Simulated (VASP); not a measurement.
# Sn (R-3m) in VASP: notebook

Runs on Sn. Level: PBEsol. Tasks: single point.

All numbers are computed with VASP 6.6.1; they aren't measurements. Logs are shortened: lines on timing, memory, paths and dates and some standing lists are left out, and cuts for length are marked.

## (1) The cell of the first run

The structure is trigonal, space group R-3m (No. 166). The conventional cell has a = 5.332 Å, b = 5.332 Å, c = 3.314 Å, α = 90.00°, β = 90.00°, γ = 120.00°. Sn (site symmetry -3m) has 14 Sn at 3.27 to 3.79 Å within 4.3 Å.

This isn't the form of Sn at room conditions, which is tetragonal (white tin).

## (2) Single point, PBEsol

INCAR

```
SYSTEM = Sn
ALGO = Normal
EDIFF = 1E-6
ENCUT = 500
GGA = PS
GGA_COMPAT = .False.
ISIF = 2
ISMEAR = -1
LASPH = .True.
LCHARG = .False.
LREAL = .False.
LWAVE = .False.
NBANDS = 13
NELM = 120
PREC = Accurate
SIGMA = 0.05
```

KPOINTS

```
k-points
0
Gamma
  13 13 13
  0 0 0
```

POSCAR

```
Sn
1.0
   -1.8757054800      1.8946520000      1.8946520000
    1.8946520000     -1.8757054800      1.8946520000
    1.8946520000      1.8946520000     -1.8757054800
Sn
1
Direct
    0.0000000000      0.0000000000      0.0000000000
```

Potentials or basis: VASP PAW PBE potentials, release 64 (Sn_d).

Command:

```console
cat potpaw_PBE.64/Sn_d/POTCAR > POTCAR
mpirun -np 1 vasp_std > vasp.out
```

OUTCAR:

```text
SYSTEM = Sn
   EDIFF = 1E-6
   ENCUT = 500
   GGA = PS
   ISIF = 2
   ISMEAR = -1
   LASPH = .True.
   LREAL = .False.
   NELM = 120
   PREC = Accurate

 ion  position               nearest neighbor table
   1  0.000  0.000  0.000-

  LATTYP: Found a trigonal (rhomboedric) cell.
 ALAT       =     3.2707313326
 COS(alpha) =    -0.3288480252

  Lattice vectors:

 A1 = (  -1.8757054800,   1.8946520000,   1.8946520000)
 A2 = (   1.8946520000,  -1.8757054800,   1.8946520000)
 A3 = (   1.8946520000,   1.8946520000,  -1.8757054800)

Analysis of symmetry for initial positions (statically):
=====================================================================
 Subroutine PRICEL returns:
 Original cell was already a primitive cell.

 Routine SETGRP: Setting up the symmetry group for a
 trigonal (rhombohedral) supercell.

 Subroutine GETGRP returns: Found 12 space group operations
 (whereof 12 operations were pure point group operations)
 out of a pool of 12 trial point group operations.

The static configuration has the point symmetry D_3d.

Analysis of symmetry for dynamics (positions and initial velocities):
=====================================================================
 Subroutine PRICEL returns:
 Original cell was already a primitive cell.

 Routine SETGRP: Setting up the symmetry group for a
 trigonal (rhombohedral) supercell.

 Subroutine GETGRP returns: Found 12 space group operations
 (whereof 12 operations were pure point group operations)
 out of a pool of 12 trial point group operations.

The dynamic configuration has the point symmetry D_3d.

 Subroutine INISYM returns: Found 12 space group operations
 (whereof 12 operations are pure point group operations),
 and found     1 'primitive' translations

----------------------------------------------------------------------------------------

                                     Primitive cell

  volume of cell :      27.2029

  direct lattice vectors                    reciprocal lattice vectors
    -1.875705480  1.894652000  1.894652000    -0.002626008  0.262600832  0.262600832
     1.894652000 -1.875705480  1.894652000     0.262600832 -0.002626008  0.262600832
     1.894652000  1.894652000 -1.875705480     0.262600832  0.262600832 -0.002626008

  length of vectors
     3.270731333  3.270731333  3.270731333     0.371382942  0.371382942  0.371382942

  position of ions in fractional coordinates (direct lattice)
     0.000000000  0.000000000  0.000000000

  ion indices of the primitive-cell ions
   primitive index   ion index
                 1           1

----------------------------------------------------------------------------------------

 KPOINTS: k-points

Automatic generation of k-mesh.
 Grid dimensions read from file:
 generate k-points for:   13   13   13

 Generating k-lattice:

  Cartesian coordinates                     Fractional coordinates (reciprocal lattice)
    -0.000202001  0.020200064  0.020200064     0.076923077  0.000000000  0.000000000
     0.020200064 -0.000202001  0.020200064     0.000000000  0.076923077  0.000000000
     0.020200064  0.020200064 -0.000202001     0.000000000  0.000000000  0.076923077

  Length of vectors
     0.028567919  0.028567919  0.028567919

  Shift w.r.t. Gamma in fractional coordinates (k-lattice)
     0.000000000  0.000000000  0.000000000

 Subroutine IBZKPT returns following result:
 ===========================================

 Found    231 irreducible k-points:

 Following reciprocal coordinates:
            Coordinates               Weight
  0.000000  0.000000  0.000000      1.000000
  0.076923 -0.000000 -0.000000      6.000000
  0.153846 -0.000000 -0.000000      6.000000
  0.230769 -0.000000 -0.000000      6.000000
  0.307692 -0.000000 -0.000000      6.000000
  0.384615  0.000000  0.000000      6.000000
[... 16 lines left out ...]
  0.384615  0.153846  0.000000     12.000000
  0.461538  0.153846  0.000000     12.000000
 [... further k-points ...]
   k-points           NKPTS =    231   k-points in BZ     NKDIM =    231   number of bands    NBANDS=     13
   number of dos      NEDOS =    301   number of ions     NIONS =      1
   total plane-waves  NPLWV =  13824
   dimension x,y,z NGX =    24 NGY =   24 NGZ =   24
   dimension x,y,z NGXF=    48 NGYF=   48 NGZF=   48
   ions per type =               1
   NGX,Y,Z   is equivalent  to a cutoff of  12.20, 12.20, 12.20 a.u.
   NGXF,Y,Z  is equivalent  to a cutoff of  24.40, 24.40, 24.40 a.u.
 SYSTEM =  Sn
   PREC   = accura    normal or accurate (medium, high low for compatibility)
   ISTART =      0    job   : 0-new  1-cont  2-samecut
   ICHARG =      2    charge: 1-file 2-atom 10-const
   ISPIN  =      1    spin polarized calculation?
   LNONCOLLINEAR =      F non collinear calculations
   LSORBIT =      F    spin-orbit coupling
   LASPH  =      T    aspherical Exc in radial PAW
   ENCUT  =  500.0 eV  36.75 Ry    6.06 a.u.   5.96  5.96  5.96*2*pi/ulx,y,z
   NELM   =    120;   NELMIN=  2; NELMDL= -5     # of ELM steps
   EDIFF  = 0.1E-05   stopping-criterion for ELM
   LREAL  =      F    real-space projection
   EDIFFG = 0.1E-04   stopping-criterion for IOM
   NSW    =      0    number of steps for IOM
   IBRION =     -1    ionic relax: 0-MD 1-quasi-New 2-CG
   NFREE  =      0    steps in history (QN), initial steepest desc. (CG)
   ISIF   =      2    stress and relaxation
   ISYM   =      2    0-nonsym 1-usesym 2-fastsym
   POTIM  = 0.5000    time-step for ionic-motion
   TEBEG  =    0.0;   TEEND  =   0.0 temperature during run
   PSTRESS=    0.0 pullay stress
   NELECT =      14.0000    total number of electrons
   NUPDOWN=      -1.0000    fix difference up-down
   EMIN   =  10.00;   EMAX   =-10.00  energy-range for DOS
   EFERMI =   0.00;   METHOD = LEGACY
   ISMEAR =    -1;   SIGMA  =   0.05  broadening in eV -4-tet -1-fermi 0-gaus
   EFERMI_NEDOS =   21; number of points for ismear=-14 and -15
   IALGO  =     38    algorithm
   IMIX   =      4    mixing-type and parameters
     AMIX     =   0.40;   BMIX     =  1.00
     AMIX_MAG =   1.60;   BMIX_MAG =  1.00
  volume/ion in A,a.u.               =      27.20       183.57
  Fermi-wavevector in a.u.,A,eV,Ry     =   1.311935  2.479197 23.417975  1.721173
  Thomas-Fermi vector in A             =   2.442362
   LORBIT       =      0    0 simple, 1 ext, 2 COOP (PROOUT), +10 PAW based schemes
   GGA     = PS    functional components
   LHFCALC =     F    Hartree Fock is set to
   AEXX    =    0.0000 exact exchange contribution
   IVDW    =     0    specifies the selected vdW correction
   LEPSILON=     F    determine dielectric tensor
   LRPA    =     F    only Hartree local field effects (RPA)
 non-spin polarized calculation
  energy-cutoff  :      500.00
  volume of cell :       27.20
 maximum number of plane-waves:       707
   NGX = 11   NGY = 11   NGZ = 11

 number of electron      13.9999998 magnetization

 Free energy of the ion-electron system (eV)
  ---------------------------------------------------
  ext. energy  EPLUGINS =         0.00000000
  ---------------------------------------------------
  free energy    TOTEN  =        -4.22399782 eV

  energy without entropy =       -4.21787242  energy(sigma->0) =       -4.22093512

 E-fermi :   7.8684     XC(G=0): -10.5014

 val. band max:        7.8643844395   @ k =  -0.3846   0.2308   0.2308
 cond. band min:       7.8781288285   @ k =   0.4615   0.4615   0.3077
 fundamental gap:      0.0137443890
 Fermi energy:         7.8684372707

 k-point     1 :       0.0000    0.0000    0.0000
  band No.  band energies     occupation
      1     -13.5322      2.00000
      2     -13.5322      2.00000
      3     -13.5172      2.00000
      4     -13.3871      2.00000
      5     -13.3871      2.00000
      6      -3.1747      2.00000
      7      15.6805      0.00000
      8      15.9422      0.00000
      9      15.9422      0.00000
     10      19.9869      0.00000
     11      19.9869      0.00000
     12      20.1670      0.00000
     13      20.6039      0.00000

 k-point     2 :       0.0769   -0.0000   -0.0000
  band No.  band energies     occupation
      1     -13.5347      2.00000
      2     -13.5262      2.00000
      3     -13.5075      2.00000
      4     -13.3898      2.00000
      5     -13.3874      2.00000
      6      -3.0471      2.00000
      7      14.6337      0.00000
      8      15.3722      0.00000
      9      15.7575      0.00000
     10      18.8010      0.00000
     11      19.1097      0.00000
     12      19.8757      0.00000
     13      21.3360      0.00000

 k-point     3 :       0.1538   -0.0000   -0.0000
  band No.  band energies     occupation
      1     -13.5418      2.00000
      2     -13.5152      2.00000
      3     -13.4759      2.00000
      4     -13.3965      2.00000
      5     -13.3881      2.00000
      6      -2.6641      2.00000
      7      12.3554      0.00000
      8      14.3703      0.00000
      9      15.2610      0.00000
     10      17.8004      0.00000
     11      18.1518      0.00000
     12      19.8263      0.00000
     13      21.8394      0.00000

 k-point     4 :       0.2308   -0.0000   -0.0000
  band No.  band energies     occupation
      1     -13.5517      2.00000
      2     -13.5058      2.00000
      3     -13.4285      2.00000
      4     -13.4027      2.00000
      5     -13.3890      2.00000
      6      -2.0258      2.00000
      7       9.9053      0.00000
      8      13.3611      0.00000
      9      14.6326      0.00000
     10      17.0456      0.00000
     11      17.3821      0.00000
     12      20.2356      0.00000
     13      22.2663      0.00000

 k-point     5 :       0.3077   -0.0000   -0.0000
  band No.  band energies     occupation
      1     -13.5623      2.00000
      2     -13.5030      2.00000
      3     -13.4035      2.00000
      4     -13.3900      2.00000
      5     -13.3771      2.00000
      6      -1.1376      2.00000
      7       7.5756      1.99429
      8      12.5226      0.00000
      9      14.0536      0.00000
     10      16.4959      0.00000
     11      16.8087      0.00000
     12      20.9965      0.00000
     13      22.7965      0.00000
[... 257 lines left out ...]
 k-point    22 :       0.3077    0.1538    0.0000
  band No.  band energies     occupation
      1     -13.5531      2.00000
      2     -13.4914      2.00000
      3     -13.4036      2.00000
      4     -13.3971      2.00000
      5     -13.3462      2.00000
      6       0.3117      2.00000
      7       5.8456      2.00000
      8       9.4515      0.00000
      9      12.6304      0.00000
     10      17.2547      0.00000
     11      19.5946      0.00000
     12      20.7033      0.00000
     13      24.1106      0.00000

 k-point    23 :       0.3846    0.1538    0.0000
  band No.  band energies     occupation
      1     -13.5567      2.00000
      2     -13.4909      2.00000
      3     -13.4007      2.00000
      4     -13.3959      2.00000
      5     -13.3294      2.00000
      6       1.4438      2.00000
      7       4.2458      2.00000
      8       9.1692      0.00000
      9      12.4195      0.00000
     10      17.0443      0.00000
     11      19.7884      0.00000
     12      21.4044      0.00000
     13      22.8519      0.00000

 k-point    24 :       0.4615    0.1538    0.0000
  band No.  band energies     occupation
      1     -13.5569      2.00000
      2     -13.4918      2.00000
      3     -13.4009      2.00000
      4     -13.3964      2.00000
      5     -13.3267      2.00000
      6       1.4897      2.00000
      7       4.1849      2.00000
      8       9.1991      0.00000
      9      12.4381      0.00000
     10      17.0162      0.00000
     11      19.7589      0.00000
     12      21.4462      0.00000
     13      22.7936      0.00000

 [... further k-points ...]

------------------------ aborting loop because EDIFF is reached ----------------------------------------

  FORCE on cell =-STRESS in cart. coord.  units (eV):
  Direction    XX          YY          ZZ          XY          YZ          ZX
  --------------------------------------------------------------------------------------
  -------------------------------------------------------------------------------------
  Total       -0.3312553     -0.3312553     -0.3312553      0.0008145      0.0008145      0.0008145
  in kB      -19.5100134    -19.5100134    -19.5100134      0.0479716      0.0479716      0.0479716
  external PRESSURE =     -19.5100134 kB  Pullay stress =       0.0000000 kB

 VOLUME and BASIS-vectors are now :
 -----------------------------------------------------------------------------
  energy-cutoff  :      500.00
  volume of cell :       27.20
      direct lattice vectors                 reciprocal lattice vectors
    -1.875705480  1.894652000  1.894652000    -0.002626008  0.262600832  0.262600832
     1.894652000 -1.875705480  1.894652000     0.262600832 -0.002626008  0.262600832
     1.894652000  1.894652000 -1.875705480     0.262600832  0.262600832 -0.002626008

 POSITION                                       TOTAL-FORCE (eV/Angst)
 -----------------------------------------------------------------------------------
      0.00000      0.00000      0.00000         0.000000     -0.000000      0.000000
 -----------------------------------------------------------------------------------
    total drift:                               -0.000000      0.000000      0.000000

  FREE ENERGIE OF THE ION-ELECTRON SYSTEM (eV)
  ---------------------------------------------------
  free  energy   TOTEN  =        -4.2239978221 eV

  energy  without entropy=       -4.2178724181  energy(sigma->0) =       -4.22093512
```

Wall time 20 s (1 thread of Intel Xeon 8481C, shared host); peak memory 0.19 GiB.

What came out:

```
Free energy            : -4.2240 eV
Pressure               : -2.0 GPa
Band gap on the k mesh : zero (bands 7 and 8 overlap by 10.11 eV)
```

Levels at points of the mesh, in eV from the Fermi level:
| k point | band 5 | band 6 | band 7 | band 8 | band 9 | band 10 |
| --- | --- | --- | --- | --- | --- | --- |
| (0.00, 0.00, 0.00) | -21.26 | -11.04 | 7.81 | 8.07 | 8.07 | 12.12 |

Caveat: the PAW data sets were made with another functional, which shifts forces and pressure a little; spin-orbit coupling is left out, which moves the levels of the heavy elements.

## (3) Single point, PBEsol

INCAR

```
PREC = Accurate
ENCUT = 500
EDIFF = 1E-6
ISMEAR = -1
SIGMA = 0.05
LREAL = F
LASPH = T
NELM = 120
ALGO = Normal
ISIF = 2
LWAVE = F
LCHARG = F
GGA = PS
NBANDS = 13
GGA_COMPAT = F
```

KPOINTS

```
regular mesh
0
Gamma
  13 13 13
```

POSCAR

```
Sn
1.0
   -1.9135985200      1.8946520000      1.8946520000
    1.8946520000     -1.9135985200      1.8946520000
    1.8946520000      1.8946520000     -1.9135985200
Sn
1
Direct
    0.0000000000      0.0000000000      0.0000000000
```

Potentials or basis: VASP PAW PBE potentials, release 64 (Sn_d).

Command:

```console
cat potpaw_PBE.64/Sn_d/POTCAR > POTCAR
mpirun -np 1 vasp_std > vasp.out
```

Run time: 40 s. Hardware: 1 thread of Intel Xeon 8481C, shared host; peak memory 0.19 GiB.

Results (log left out):

```
Free energy            : -4.2239 eV
Pressure               : -1.9 GPa
Band gap on the k mesh : zero (bands 7 and 8 overlap by 10.23 eV)
```

Stress tensor (GPa, compression positive):
```
-1.94  0.07  0.07
 0.07 -1.94  0.07
 0.07  0.07 -1.94
```

Levels at points of the mesh, in eV from the Fermi level:
```
           k point  band 4  band 5  band 6  band 7  band 8  band 9  band 10  band 11
(0.00, 0.00, 0.00)  -21.26  -21.26  -11.04    7.89    7.89    8.18    12.04    12.25
```

Caveat: the PAW data sets were made with another functional, which shifts forces and pressure a little; spin-orbit coupling is left out, which moves the levels of the heavy elements.

## (4) Single point, PBEsol

INCAR

```
SYSTEM = Sn
  ALGO = Normal
  EDIFF = 1E-6
  ENCUT = 500
  GGA = PS
  GGA_COMPAT = .FALSE.
  ISIF = 2
  ISMEAR = -1
  LASPH = .TRUE.
  LCHARG = .TRUE.
  LELF = .TRUE.
  LREAL = .FALSE.
  LVHAR = .TRUE.
  LWAVE = .FALSE.
  NBANDS = 13
  NELM = 120
  PREC = Accurate
  SIGMA = 0.05
```

KPOINTS

```
k-points
0
G
  13 13 13
  0 0 0
```

POSCAR

```
Sn
1.0
   -1.9325450400      1.8946520000      1.8946520000
    1.8946520000     -1.9325450400      1.8946520000
    1.8946520000      1.8946520000     -1.9325450400
Sn
1
Direct
    0.0000000000      0.0000000000      0.0000000000
```

Command:

```console
cat potpaw_PBE.64/Sn_d/POTCAR > POTCAR
mpirun -np 1 vasp_std > vasp.out
```

It took 32 s on 1 thread of Intel Xeon 8481C, shared host; peak memory 0.19 GiB.

Results (log left out):

```yaml
Free_energy: -4.2231 eV
Pressure: -2.0 GPa
Band_gap_on_the_k_mesh: zero (bands 7 and 8 overlap by 10.15 eV)
```

Stress tensor (GPa, compression positive):
```
-1.97  0.29  0.29
 0.29 -1.97  0.29
 0.29  0.29 -1.97
```

Levels at points of the mesh, in eV from the Fermi level:
| k point | band 4 | band 5 | band 6 | band 7 | band 8 | band 9 | band 10 | band 11 |
| --- | --- | --- | --- | --- | --- | --- | --- | --- |
| (0.00, 0.00, 0.00) | -21.27 | -21.27 | -11.05 | 7.76 | 7.76 | 8.37 | 11.90 | 12.34 |

Caveat: the PAW data sets were made with another functional, which shifts forces and pressure a little; spin-orbit coupling is left out, which moves the levels of the heavy elements.

## (5) The runs side by side

```csv
cell,gap on the mesh (eV),pressure (GPa)
"a = 3.271 Å, angles 109.2°, 1 atom",none,-2.0
"a = 3.293 Å, angles 109.7°, 1 atom",none,-1.9
"a = 3.304 Å, angles 110.0°, 1 atom",none,-2.0
```

Alike in all rows: task single point; level PBEsol; potentials or basis VASP PAW PBE potentials, release 64 (Sn_d); no spin polarisation; k mesh 13 × 13 × 13; cutoff (eV) 500; smearing fermi-dirac 0.05 eV.

Caveats: the PAW data sets were made with another functional, which shifts forces and pressure a little; spin-orbit coupling is left out, which moves the levels of the heavy elements.

Absolute energies hang on the potentials; compare differences alone.

The gap in the log of VASP goes by the Fermi energy; the results here count the filled bands.